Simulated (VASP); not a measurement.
# V (P6_3/mmc) in VASP: further runs, part 2 of 2

VASP 6.6.1. Earlier steps stand in the parts before.

## (3) Single point, PBEsol, collinear spin, ferromagnetic start

This run uses another cell than the first one, of 13.31 Å³/atom.

The input, INCAR:

```
SYSTEM = V
  ALGO = Normal
  EDIFF = 1E-6
  ENCUT = 520
  GGA = PS
  ISIF = 2
  ISMEAR = 0
  ISPIN = 2
  LASPH = .True.
  LCHARG = .True.
  LELF = .True.
  LMAXMIX = 4
  LORBIT = 11
  LREAL = .False.
  LVHAR = .True.
  LWAVE = .False.
  MAGMOM = 0.24 0.24
  NBANDS = 24
  NELM = 150
  PREC = Accurate
  SIGMA = 0.1
```

The input, KPOINTS:

```
k-points
0
Gamma
  12 12 4
  0 0 0
```

The input, POSCAR:

```
V
1.0
    2.5675589521      0.0000000000      0.0000000000
   -1.2837794760      2.2235712782      0.0000000000
    0.0000000000      0.0000000000      4.6627351483
V
2
Direct
    0.3333333333      0.6666666667      0.2500000000
    0.6666666667      0.3333333333      0.7500000000
```

Potentials or basis: VASP PAW PBE potentials, release 64 (V_sv).

On the command line:

```
> cat potpaw_PBE.64/V_sv/POTCAR > POTCAR
> mpirun -np 1 vasp_std > vasp.out
```

OUTCAR:

```text
SYSTEM = V
   EDIFF = 1E-6
   ENCUT = 520
   GGA = PS
   ISIF = 2
   ISMEAR = 0
   ISPIN = 2
   LASPH = .True.
   LORBIT = 11
   LREAL = .False.
   NELM = 150
   PREC = Accurate

 ion  position               nearest neighbor table
   1  0.333  0.667  0.250-   2 2.76   2 2.76   2 2.76   2 2.76   2 2.76   2 2.76
   2  0.667  0.333  0.750-   1 2.76   1 2.76   1 2.76   1 2.76   1 2.76   1 2.76

  LATTYP: Found a hexagonal cell.
 ALAT       =     2.5675589521
 C/A-ratio  =     1.8160187304

  Lattice vectors:

 A1 = (   2.5675589521,   0.0000000000,   0.0000000000)
 A2 = (  -1.2837794760,   2.2235712782,   0.0000000000)
 A3 = (   0.0000000000,   0.0000000000,   4.6627351483)

Analysis of symmetry for initial positions (statically):
=====================================================================
 Subroutine PRICEL returns:
 Original cell was already a primitive cell.

 Routine SETGRP: Setting up the symmetry group for a
 hexagonal supercell.

 Subroutine GETGRP returns: Found 24 space group operations
 (whereof 12 operations were pure point group operations)
 out of a pool of 24 trial point group operations.

The static configuration has the point symmetry D_3d.
 The point group associated with its full space group is D_6h.

Analysis of symmetry for dynamics (positions and initial velocities):
=====================================================================
 Subroutine PRICEL returns:
 Original cell was already a primitive cell.

 Routine SETGRP: Setting up the symmetry group for a
 hexagonal supercell.

 Subroutine GETGRP returns: Found 24 space group operations
 (whereof 12 operations were pure point group operations)
 out of a pool of 24 trial point group operations.

The dynamic configuration has the point symmetry D_3d.
 The point group associated with its full space group is D_6h.

Analysis of structural, dynamic, and magnetic symmetry:
=====================================================================
 Subroutine PRICEL returns:
 Original cell was already a primitive cell.

 Routine SETGRP: Setting up the symmetry group for a
 hexagonal supercell.

 Subroutine GETGRP returns: Found 24 space group operations
 (whereof 12 operations were pure point group operations)
 out of a pool of 24 trial point group operations.

The overall configuration has the point symmetry D_3d.
 The point group associated with its full space group is D_6h.

 Subroutine INISYM returns: Found 24 space group operations
 (whereof 12 operations are pure point group operations),
 and found     1 'primitive' translations

----------------------------------------------------------------------------------------

                                     Primitive cell

  volume of cell :      26.6203

  direct lattice vectors                    reciprocal lattice vectors
     2.567558952  0.000000000  0.000000000     0.389474991  0.224863491  0.000000000
    -1.283779476  2.223571278  0.000000000     0.000000000  0.449726982  0.000000000
     0.000000000  0.000000000  4.662735148     0.000000000  0.000000000  0.214466395

  length of vectors
     2.567558952  2.567558952  4.662735148     0.449726982  0.449726982  0.214466395

  position of ions in fractional coordinates (direct lattice)
[... 72 lines left out ...]
   ICHARG =      2    charge: 1-file 2-atom 10-const
   ISPIN  =      2    spin polarized calculation?
   LNONCOLLINEAR =      F non collinear calculations
   LSORBIT =      F    spin-orbit coupling
   LASPH  =      T    aspherical Exc in radial PAW
   ENCUT  =  520.0 eV  38.22 Ry    6.18 a.u.   4.77  4.77  8.67*2*pi/ulx,y,z
   NELM   =    150;   NELMIN=  2; NELMDL= -5     # of ELM steps
   EDIFF  = 0.1E-05   stopping-criterion for ELM
   LREAL  =      F    real-space projection
   EDIFFG = 0.1E-04   stopping-criterion for IOM
   NSW    =      0    number of steps for IOM
   IBRION =     -1    ionic relax: 0-MD 1-quasi-New 2-CG
   NFREE  =      0    steps in history (QN), initial steepest desc. (CG)
   ISIF   =      2    stress and relaxation
   ISYM   =      2    0-nonsym 1-usesym 2-fastsym
   POTIM  = 0.5000    time-step for ionic-motion
   TEBEG  =    0.0;   TEEND  =   0.0 temperature during run
   PSTRESS=    0.0 pullay stress
   NELECT =      26.0000    total number of electrons
   NUPDOWN=      -1.0000    fix difference up-down
   EMIN   =  10.00;   EMAX   =-10.00  energy-range for DOS
   EFERMI =   0.00;   METHOD = LEGACY
   ISMEAR =     0;   SIGMA  =   0.10  broadening in eV -4-tet -1-fermi 0-gaus
   EFERMI_NEDOS =   21; number of points for ismear=-14 and -15
   IALGO  =     38    algorithm
   IMIX   =      4    mixing-type and parameters
     AMIX     =   0.40;   BMIX     =  1.00
     AMIX_MAG =   1.60;   BMIX_MAG =  1.00
  volume/ion in A,a.u.               =      13.31        89.82
  Fermi-wavevector in a.u.,A,eV,Ry     =   1.624284  3.069451 35.896215  2.638297
  Thomas-Fermi vector in A             =   2.717596
   LORBIT       =     11    0 simple, 1 ext, 2 COOP (PROOUT), +10 PAW based schemes
   GGA     = PS    functional components
   LHFCALC =     F    Hartree Fock is set to
   AEXX    =    0.0000 exact exchange contribution
   IVDW    =     0    specifies the selected vdW correction
   LEPSILON=     F    determine dielectric tensor
   LRPA    =     F    only Hartree local field effects (RPA)
 spin polarized calculation
 Gauss-broadening in eV      SIGMA  =   0.10
  energy-cutoff  :      520.00
  volume of cell :       26.62
 maximum number of plane-waves:       726
 NGX is ok and might be reduce to    20
   NGX =  9   NGY =  9   NGZ = 17

 number of electron      26.0000012 magnetization      -0.0004944

 number of electron      26.0000012 magnetization       0.0001659

 Free energy of the ion-electron system (eV)
  ---------------------------------------------------
  ext. energy  EPLUGINS =         0.00000000
  ---------------------------------------------------
  free energy    TOTEN  =       -18.75053679 eV

  energy without entropy =      -18.73686622  energy(sigma->0) =      -18.74370150

 E-fermi :  10.0609     XC(G=0): -13.1065

 val. band max:       10.0382318932   @ k =   0.2500   0.1667   0.0000
 cond. band min:      10.0735034865   @ k =   0.2500   0.1667   0.2500
 fundamental gap:      0.0352715934
 Fermi energy:        10.0608932199

 spin component 1

 k-point     1 :       0.0000    0.0000    0.0000
  band No.  band energies     occupation
      1     -53.6807      1.00000
      2     -53.5520      1.00000
      3     -27.9312      1.00000
      4     -27.1978      1.00000
      5     -27.0427      1.00000
      6     -27.0427      1.00000
[... 637 lines left out ...]
     23      25.0911      0.00000
     24      27.9703      0.00000

 [... further k-points ...]

 spin component 2

 k-point     1 :       0.0000    0.0000    0.0000
  band No.  band energies     occupation
      1     -53.6806      1.00000
      2     -53.5519      1.00000
      3     -27.9311      1.00000
      4     -27.1977      1.00000
      5     -27.0426      1.00000
      6     -27.0426      1.00000
[... 637 lines left out ...]
     23      25.0912      0.00000
     24      27.9704      0.00000

 [... further k-points ...]

------------------------ aborting loop because EDIFF is reached ----------------------------------------

  FORCE on cell =-STRESS in cart. coord.  units (eV):
  Direction    XX          YY          ZZ          XY          YZ          ZX
  --------------------------------------------------------------------------------------
  -------------------------------------------------------------------------------------
  Total        0.0197782      0.0197782      0.0572199      0.0000000      0.0000000      0.0000000
  in kB        1.1903810      1.1903810      3.4438601      0.0000000      0.0000000      0.0000000
  external PRESSURE =       1.9415407 kB  Pullay stress =       0.0000000 kB

 VOLUME and BASIS-vectors are now :
 -----------------------------------------------------------------------------
  energy-cutoff  :      520.00
  volume of cell :       26.62
      direct lattice vectors                 reciprocal lattice vectors
     2.567558952  0.000000000  0.000000000     0.389474991  0.224863491  0.000000000
    -1.283779476  2.223571278  0.000000000     0.000000000  0.449726982  0.000000000
     0.000000000  0.000000000  4.662735148     0.000000000  0.000000000  0.214466395

 POSITION                                       TOTAL-FORCE (eV/Angst)
 -----------------------------------------------------------------------------------
     -0.00000      1.48238      1.16568         0.000000     -0.000000      0.000000
      1.28378      0.74119      3.49705        -0.000000      0.000000      0.000000
 -----------------------------------------------------------------------------------
    total drift:                               -0.000000      0.000000     -0.000000

  FREE ENERGIE OF THE ION-ELECTRON SYSTEM (eV)
  ---------------------------------------------------
  free  energy   TOTEN  =       -18.7505367853 eV

  energy  without entropy=      -18.7368662238  energy(sigma->0) =      -18.74370150

 total charge

# of ion       s       p       d       tot
------------------------------------------
    1        2.357   6.225   3.122  11.704
    2        2.357   6.225   3.122  11.704
--------------------------------------------------
tot          4.715  12.450   6.243  23.408

 magnetization (x)

# of ion       s       p       d       tot
------------------------------------------
    1       -0.000   0.000   0.000   0.000
    2       -0.000   0.000   0.000   0.000
--------------------------------------------------
tot         -0.000   0.000   0.000   0.000
```

Wall time 100 s (1 thread of Intel Xeon 8259CL, shared host); peak memory 0.18 GiB.

Results:

* Free energy: -18.7505 eV
* Pressure: 0.2 GPa
* Band gap on the k mesh: zero (filled and empty bands overlap)
* Net moment: 0.00 μB per cell
* Valence electrons inside the program's atomic spheres: V 11.70

Stress tensor (GPa, compression positive):
```
0.12 0.00 0.00
0.00 0.12 0.00
0.00 0.00 0.34
```

Levels at points of the mesh, in eV from the Fermi level:
Spin up:
| k point | band 11 | band 12 | band 13 | band 14 | band 15 | band 16 |
| --- | --- | --- | --- | --- | --- | --- |
| (0.00, 0.00, 0.00) | -0.62 | -0.16 | 0.34 | 0.34 | 0.67 | 0.67 |
| (0.50, 0.00, 0.00) | -2.87 | -0.40 | -0.11 | 0.33 | 0.64 | 3.12 |
| (0.00, 0.00, 0.50) | -1.07 | -1.07 | 0.38 | 0.38 | 0.38 | 0.38 |
| (0.50, 0.00, 0.50) | -1.91 | -1.91 | 1.73 | 1.73 | 1.76 | 1.76 |
Spin down:
| k point | band 10 | band 11 | band 12 | band 13 | band 14 | band 15 | band 16 | band 17 |
| --- | --- | --- | --- | --- | --- | --- | --- | --- |
| (0.00, 0.00, 0.00) | -3.54 | -0.62 | -0.16 | 0.34 | 0.34 | 0.67 | 0.67 | 1.93 |
| (0.50, 0.00, 0.00) | -2.95 | -2.87 | -0.40 | -0.11 | 0.33 | 0.64 | 3.12 | 3.73 |
| (0.00, 0.00, 0.50) | -5.13 | -1.07 | -1.07 | 0.38 | 0.38 | 0.38 | 0.38 | 2.64 |
| (0.50, 0.00, 0.50) | -3.41 | -1.91 | -1.91 | 1.73 | 1.73 | 1.76 | 1.76 | 3.80 |

Caveat: the PAW data sets were made with another functional, which shifts forces and pressure a little.

## (4) Single point, PBEsol

This run uses another cell than the first one, of 13.31 Å³/atom.

The input, INCAR:

```
SYSTEM = V
ALGO     = Normal         ! electronic algorithm
EDIFF    = 1E-6           ! SCF threshold, eV
ENCUT    = 520            ! plane-wave cutoff, eV
GGA      = PS             ! functional
ISIF     = 2              ! what is computed and relaxed
ISMEAR   = 0              ! smearing method
LASPH    = .TRUE.         ! aspherical terms in the spheres
LCHARG   = .FALSE.        ! write CHGCAR
LREAL    = .FALSE.        ! projectors in reciprocal space
LWAVE    = .FALSE.        ! write WAVECAR
NBANDS   = 20             ! bands
NELM     = 80             ! most SCF steps
PREC     = Accurate       ! precision mode
SIGMA    = 0.1            ! smearing width, eV
```

The input, KPOINTS:

```
k-points
0
G
  18 18 10
  0 0 0
```

The input, POSCAR:

```
V
1.0
    2.5737097699      0.0000000000      0.0000000000
   -1.2868548849      2.2288980427      0.0000000000
    0.0000000000      0.0000000000      4.6419855773
V
2
Direct
    0.3333333333      0.6666666667      0.2500000000
    0.6666666667      0.3333333333      0.7500000000
```

On the command line:

```
> cat potpaw_PBE.64/V_sv/POTCAR > POTCAR
> mpirun -np 1 vasp_std > vasp.out
```

Wall time 1.9 min (1 thread of Intel Xeon 8259CL, shared host); peak memory 0.21 GiB.

It converged, with:

```yaml
Free_energy: -18.7416 eV
Pressure: 0.1 GPa
Band_gap_on_the_k_mesh: zero (bands 13 and 14 overlap by 2.32 eV)
```

Levels at points of the mesh, in eV from the Fermi level:
| k point | band 10 | band 11 | band 12 | band 13 | band 14 | band 15 | band 16 | band 17 |
| --- | --- | --- | --- | --- | --- | --- | --- | --- |
| (0.00, 0.00, 0.00) | -3.54 | -0.59 | -0.12 | 0.32 | 0.32 | 0.66 | 0.66 | 1.88 |
| (0.50, 0.00, 0.00) | -2.96 | -2.88 | -0.38 | -0.16 | 0.34 | 0.59 | 3.12 | 3.69 |
| (0.00, 0.00, 0.50) | -5.13 | -1.05 | -1.05 | 0.36 | 0.36 | 0.36 | 0.36 | 2.61 |
| (0.50, 0.00, 0.50) | -3.42 | -1.90 | -1.90 | 1.70 | 1.70 | 1.73 | 1.73 | 3.75 |

Caveat: the PAW data sets were made with another functional, which shifts forces and pressure a little.

## (5) Relaxation of cell and atoms, PBEsol

This run uses another cell than the first one, of 13.31 Å³/atom.

The input, INCAR:

```
  PREC = Accurate
  ENCUT = 600
  EDIFF = 1E-7
  ISMEAR = 0
  SIGMA = 0.1
  LREAL = False
  LASPH = True
  NELM = 60
  ALGO = Fast
  ISIF = 3
  LWAVE = False
  LCHARG = False
  GGA = PS
  IBRION = 2
  NSW = 80
  EDIFFG = -0.01
```

The input, KPOINTS:

```
regular mesh
0
Gamma
  18 18 10
```

The input, POSCAR:

```
V
1.0
    2.5675589521      0.0000000000      0.0000000000
   -1.2837794760      2.2235712782      0.0000000000
    0.0000000000      0.0000000000      4.6627351483
V
2
Direct
    0.3333333333      0.6666666667      0.2500000000
    0.6666666667      0.3333333333      0.7500000000
```

On the command line:

```
> cat potpaw_PBE.64/V_sv/POTCAR > POTCAR
> mpirun -np 1 vasp_std > vasp.out
```

Run time: 9.3 min. Hardware: 1 thread of Intel Xeon 8259CL, shared host; peak memory 0.25 GiB.

The run converged. Its results:

```yaml
Free_energy: -18.7417 eV
Relaxed_volume: 13.32 Å³/atom
Relaxed_cell: a = 2.574 Å, b = 2.574 Å, c = 4.644 Å, α = 90.00°, β = 90.00°, γ = 120.00°
Space_group_after_relaxing_to_0.1_Å: P6_3/mmc (No. 194)
Energy_gained_by_relaxing: 0.3 meV/atom
Ionic_steps: 5
Pressure_after_relaxing: 0.0 GPa
Band_gap_on_the_k_mesh: zero (bands 13 and 14 overlap by 2.32 eV)
```

Step by step:
```
step  energy change (eV)  largest force (eV/Å)  pressure (GPa)  volume (Å³)
   1              0.0000                0.0000            0.20        26.62
   2             -0.0005                0.0000           -0.26        26.68
   3             -0.0005                0.0000           -0.29        26.69
   4             -0.0005                0.0000            0.30        26.61
   5             -0.0005                0.0000            0.03        26.65
```

Final structure:
```
V
1.0
     2.57406    0.00000    0.00000
    -1.28703    2.22920    0.00000
     0.00000    0.00000    4.64407
V
2
Direct
  0.33333 0.66667 0.25000
  0.66667 0.33333 0.75000
```

Levels at points of the mesh, in eV from the Fermi level:
```
           k point  band 11  band 12  band 13  band 14  band 15  band 16
(0.00, 0.00, 0.00)    -0.59    -0.12     0.32     0.32     0.66     0.66
(0.50, 0.00, 0.00)    -2.87    -0.38    -0.16     0.33     0.59     3.11
(0.00, 0.00, 0.50)    -1.05    -1.05     0.36     0.36     0.36     0.36
(0.50, 0.00, 0.50)    -1.90    -1.90     1.70     1.70     1.73     1.73
```

Caveat: the PAW data sets were made with another functional, which shifts forces and pressure a little.

## (6) The runs side by side

```tsv
task	spin	cell	k mesh	cutoff (eV)	gap on the mesh (eV)	pressure (GPa)	moment (μB)
single point	collinear, ferromagnetic start	a = 2.812, b = 2.812, c = 4.451 Å, angles 90.0, 90.0, 120.0°, 2 atoms	6 × 6 × 4	520	none	-18.6	0.51
single point	collinear, ferromagnetic start	a = 2.568, b = 2.568, c = 4.663 Å, angles 90.0, 90.0, 120.0°, 2 atoms	12 × 12 × 4	520	none	0.2	0.00
single point	off	a = 2.574, b = 2.574, c = 4.642 Å, angles 90.0, 90.0, 120.0°, 2 atoms	18 × 18 × 10	520	none	0.1	-
relaxation of cell and atoms	off	relaxed from a = 2.568, b = 2.568, c = 4.663 Å, angles 90.0, 90.0, 120.0°, 2 atoms	18 × 18 × 10	600	none	0.0	-
```

Alike in all rows: level PBEsol; potentials or basis VASP PAW PBE potentials, release 64 (V_sv); smearing gaussian 0.1 eV.

Caveats: some runs use coarse meshes; the PAW data sets were made with another functional, which shifts forces and pressure a little.

Total energies depend on the potentials used, so only differences within one code and one set of settings carry meaning.
